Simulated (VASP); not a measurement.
# YCuCl4 (I-4) in VASP: further runs, part 2 of 2

VASP 6.6.1.

## Step 3: Single point, r2SCAN+rVV10

This run uses another cell than the first one, of 21.89 Å³/atom.

Contents of POSCAR:

```
YCuCl4
1.0
   -3.0935873967      3.0935873967      3.4316699135
    3.0935873967     -3.0935873967      3.4316699135
    3.0935873967      3.0935873967     -3.4316699135
Y Cu Cl
1 1 4
Direct
    0.0000000000      0.0000000000      0.0000000000
    0.2500000000      0.7500000000      0.5000000000
    0.1313761557      0.5760898034     -0.0009616328
   -0.1323377885      0.8686238443      0.4447136477
    0.5770514362      1.1323377885      1.0009616328
    0.4239101966      0.4229485638      0.5552863523
```

Contents of INCAR.step1:

```
ALGO = Normal
EDIFF = 1E-5
ENCUT = 660
GGA = PE
GGA_COMPAT = F
ISMEAR = -1
LASPH = T
LCHARG = F
LREAL = F
LWAVE = T
NBANDS = 34
NELM = 120
PREC = Accurate
SIGMA = 0.03
```

Contents of INCAR.step2:

```
ALGO = Normal
BPARAM = 11.95
CPARAM = 0.0093
EDIFF = 1E-6
ENCUT = 660
GGA_COMPAT = F
ISIF = 2
ISMEAR = -1
ISTART = 1
IVDW_NL = 2
LASPH = T
LCHARG = T
LELF = T
LMIXTAU = T
LREAL = F
LUSE_VDW = T
LVHAR = T
LWAVE = F
METAGGA = R2SCAN
NBANDS = 34
NELM = 120
PREC = Accurate
SIGMA = 0.03
```

Contents of KPOINTS:

```
k-points
0
Gamma
  6 6 6
```

Potentials or basis: VASP PAW PBE potentials, release 64 (Y_sv, Cu, Cl).

Started as:

```
$ cat potpaw_PBE.64/Y_sv/POTCAR potpaw_PBE.64/Cu/POTCAR potpaw_PBE.64/Cl/POTCAR > POTCAR
$ cp INCAR.step1 INCAR
$ mpirun -np 1 vasp_std > vasp.out
$ cp INCAR.step2 INCAR
$ mpirun -np 1 vasp_std > vasp.out
```

OUTCAR:

```text
BPARAM = 11.95
   EDIFF = 1E-6
   ENCUT = 660
   ISIF = 2
   ISMEAR = -1
   ISTART = 1
   IVDW_NL = 2
   LASPH = T
   LREAL = F
   METAGGA = R2SCAN
   NELM = 120
   PREC = Accurate

 ion  position               nearest neighbor table
   1  0.000  0.000  0.000-   3 2.63   6 2.63   5 2.63   4 2.63   4 3.11   5 3.11   3 3.11   6 3.11
                             2 3.54   2 3.54   2 3.54   2 3.54
   2  0.250  0.750  0.500-   5 2.32   4 2.32   6 2.32   3 2.32   1 3.54   1 3.54   1 3.54   1 3.54

   3  0.131  0.576  0.999-   2 2.32   1 2.63   1 3.11
   4  0.868  0.869  0.445-   2 2.32   1 2.63   1 3.11
   5  0.577  0.132  0.001-   2 2.32   1 2.63   1 3.11
   6  0.424  0.423  0.555-   2 2.32   1 2.63   1 3.11

  LATTYP: Found a body centered tetragonal cell.
 ALAT       =     6.1871747934
 C/A-ratio  =     1.1092849412

  Lattice vectors:

 A1 = (  -3.0935873967,   3.0935873967,   3.4316699135)
 A2 = (   3.0935873967,  -3.0935873967,   3.4316699135)
 A3 = (   3.0935873967,   3.0935873967,  -3.4316699135)

Analysis of symmetry for initial positions (statically):
=====================================================================
 Subroutine PRICEL returns:
 Original cell was already a primitive cell.

 Routine SETGRP: Setting up the symmetry group for a
 body centered tetragonal supercell.

 Subroutine GETGRP returns: Found  4 space group operations
 (whereof  4 operations were pure point group operations)
 out of a pool of 16 trial point group operations.

The static configuration has the point symmetry S_4 .

Analysis of symmetry for dynamics (positions and initial velocities):
=====================================================================
 Subroutine PRICEL returns:
 Original cell was already a primitive cell.

[... 133 lines left out ...]
   IMIX   =      4    mixing-type and parameters
     AMIX     =   0.40;   BMIX     =  1.00
     AMIX_MAG =   1.60;   BMIX_MAG =  1.00
  volume/ion in A,a.u.               =      21.89       147.75
  Fermi-wavevector in a.u.,A,eV,Ry     =   1.186410  2.241990 19.151129  1.407568
  Thomas-Fermi vector in A             =   2.322583
   LORBIT       =      0    0 simple, 1 ext, 2 COOP (PROOUT), +10 PAW based schemes
   METAGGA = R2SCAN    functional components
   LHFCALC =     F    Hartree Fock is set to
   AEXX    =    0.0000 exact exchange contribution
   IVDW_NL    =     2    kernel type
   BPARAM     =11.9500
   IVDW    =     0    specifies the selected vdW correction
   LEPSILON=     F    determine dielectric tensor
   LRPA    =     F    only Hartree local field effects (RPA)
 non-spin polarized calculation
  energy-cutoff  :      660.00
  volume of cell :      131.37
 maximum number of plane-waves:      5083
 NGX is ok and might be reduce to    48
   NGX = 23   NGY = 23   NGZ = 23

 number of electron      49.9999990 magnetization

 Free energy of the ion-electron system (eV)
  ---------------------------------------------------
  ext. energy  EPLUGINS =         0.00000000
  ---------------------------------------------------
  free energy    TOTEN  =       -64.79991145 eV

  energy without entropy =      -64.79991145  energy(sigma->0) =      -64.79991145

 E-fermi :   4.3371     XC(G=0):  -9.9634

 val. band max:        3.6324866378   @ k =   0.5000   0.5000   0.5000
 cond. band min:       5.8290970722   @ k =  -0.1667   0.3333   0.1667
 fundamental gap:      2.1966104343
 Fermi energy:         4.3371394937

 k-point     1 :       0.0000    0.0000    0.0000
  band No.  band energies     occupation
      1     -41.6984      2.00000
      2     -21.0243      2.00000
      3     -21.0068      2.00000
      4     -21.0068      2.00000
      5     -13.6109      2.00000
      6     -12.6265      2.00000
[... 877 lines left out ...]
     33      10.2004      0.00000
     34      11.0710      0.00000

 [... further k-points ...]

------------------------ aborting loop because EDIFF is reached ----------------------------------------

  FORCE on cell =-STRESS in cart. coord.  units (eV):
  Direction    XX          YY          ZZ          XY          YZ          ZX
  --------------------------------------------------------------------------------------
  -------------------------------------------------------------------------------------
  Total        0.0214418      0.0214418     -0.0229737     -0.0000022      0.0000000      0.0000000
  in kB        0.2615064      0.2615064     -0.2801893     -0.0000271      0.0000000      0.0000000
  external PRESSURE =       0.0809412 kB  Pullay stress =       0.0000000 kB

 VOLUME and BASIS-vectors are now :
 -----------------------------------------------------------------------------
  energy-cutoff  :      660.00
  volume of cell :      131.37
      direct lattice vectors                 reciprocal lattice vectors
    -3.093587397  3.093587397  3.431669913     0.000000000  0.161624656  0.145701659
     3.093587397 -3.093587397  3.431669913     0.161624656  0.000000000  0.145701659
     3.093587397  3.093587397 -3.431669913     0.161624656  0.161624656  0.000000000

 POSITION                                       TOTAL-FORCE (eV/Angst)
 -----------------------------------------------------------------------------------
      0.00000      0.00000      0.00000         0.000000     -0.000000     -0.000000
      3.09359      0.00000      1.71583         0.000000     -0.000000     -0.000000
      4.46637      1.71485     -1.00058        -0.010558     -0.013032      0.010057
      1.37874      1.37279      4.43225         0.013032     -0.010558     -0.010057
     -1.37279      1.37874      2.43109         0.010558      0.013032      0.010057
      1.71485      1.72080      1.00058        -0.013032      0.010558     -0.010057
 -----------------------------------------------------------------------------------
    total drift:                                0.000001      0.000000      0.000000

  FREE ENERGIE OF THE ION-ELECTRON SYSTEM (eV)
  ---------------------------------------------------
  free  energy   TOTEN  =       -64.7999114537 eV

  energy  without entropy=      -64.7999114537  energy(sigma->0) =      -64.79991145
```

Wall time 21 min (1 thread of Oxide Virtual Turin-like, shared host); peak memory 0.87 GiB.

Results:

```
Free energy            : -64.7999 eV
Pressure               : 0.0 GPa
Largest force          : 0.020 eV/Å
Band gap on the k mesh : 2.20 eV (least direct gap 2.37 eV)
```

Forces in eV/Å, atoms in the order of the input:
```
Y    0.000  0.000  0.000
Cu   0.000  0.000  0.000
Cl  -0.011 -0.013  0.010
Cl   0.013 -0.011 -0.010
Cl   0.011  0.013  0.010
Cl  -0.013  0.011 -0.010
```

Caveat: the PAW data sets were made with another functional, which shifts forces and pressure a little. A k mesh can miss the band edges.

## Step 4: Single point, r2SCAN+rVV10

This run uses another cell than the first one, of 21.89 Å³/atom.

POSCAR is that of step 3.

Contents of INCAR.step1:

```
SYSTEM = YCuCl4
PREC = Accurate ; ENCUT = 660
ISMEAR = -1 ; SIGMA = 0.03
LREAL = .False. ; LASPH = .True.
NELM = 120 ; NBANDS = 34
GGA = PE ; ALGO = Normal
EDIFF = 1E-5 ; LWAVE = .True.
LCHARG = .False. ; GGA_COMPAT = .False.
```

Contents of INCAR.step2:

```
SYSTEM = YCuCl4
PREC = Accurate ; ENCUT = 660
EDIFF = 1E-6 ; ISMEAR = -1
SIGMA = 0.03 ; LREAL = .False.
LASPH = .True. ; NELM = 120
ALGO = Normal ; ISIF = 2
LWAVE = .False. ; LCHARG = .True.
METAGGA = R2SCAN ; LMIXTAU = .True.
LUSE_VDW = .True. ; IVDW_NL = 2
BPARAM = 11.95 ; CPARAM = 0.0093
LELF = .True. ; LVHAR = .True.
NBANDS = 34 ; ISTART = 1
GGA_COMPAT = .False.
```

Contents of KPOINTS:

```
regular mesh
0
Gamma
  6 6 6
  0 0 0
```

Started as:

```
$ cat potpaw_PBE.64/Y_sv/POTCAR potpaw_PBE.64/Cu/POTCAR potpaw_PBE.64/Cl/POTCAR > POTCAR
$ cp INCAR.step1 INCAR
$ mpirun -np 1 vasp_std > vasp.out
$ cp INCAR.step2 INCAR
$ mpirun -np 1 vasp_std > vasp.out
```

It took 22 min on 1 thread of Oxide Virtual Turin-like, shared host; peak memory 0.86 GiB.

Results (log left out):

```
Free energy            : -64.7999 eV
Pressure               : 0.0 GPa
Largest force          : 0.020 eV/Å
Band gap on the k mesh : 2.20 eV (least direct gap 2.37 eV)
```

Forces in eV/Å, atoms in the order of the input:
```
Y    0.000  0.000  0.000
Cu   0.000  0.000  0.000
Cl  -0.011 -0.013  0.010
Cl   0.013 -0.011 -0.010
Cl   0.011  0.013  0.010
Cl  -0.013  0.011 -0.010
```

Levels at points of the mesh, in eV from the valence-band top:
```csv
k point,band 22,band 23,band 24,band 25,band 26,band 27,band 28,band 29
"(0.00, 0.00, 0.00)",-1.16,-1.02,-1.02,-0.64,2.42,2.75,2.94,3.22
"(0.50, 0.00, 0.00)",-1.26,-1.18,-0.98,-0.23,2.56,2.76,2.91,3.37
"(0.50, 0.50, 0.00)",-1.22,-1.11,-1.10,-0.30,2.53,2.71,3.16,3.35
"(0.50, 0.50, 0.50)",-1.27,-1.00,-1.00,0.00,2.46,3.10,3.38,3.38
```

Caveat: the PAW data sets were made with another functional, which shifts forces and pressure a little. A k mesh can miss the band edges.
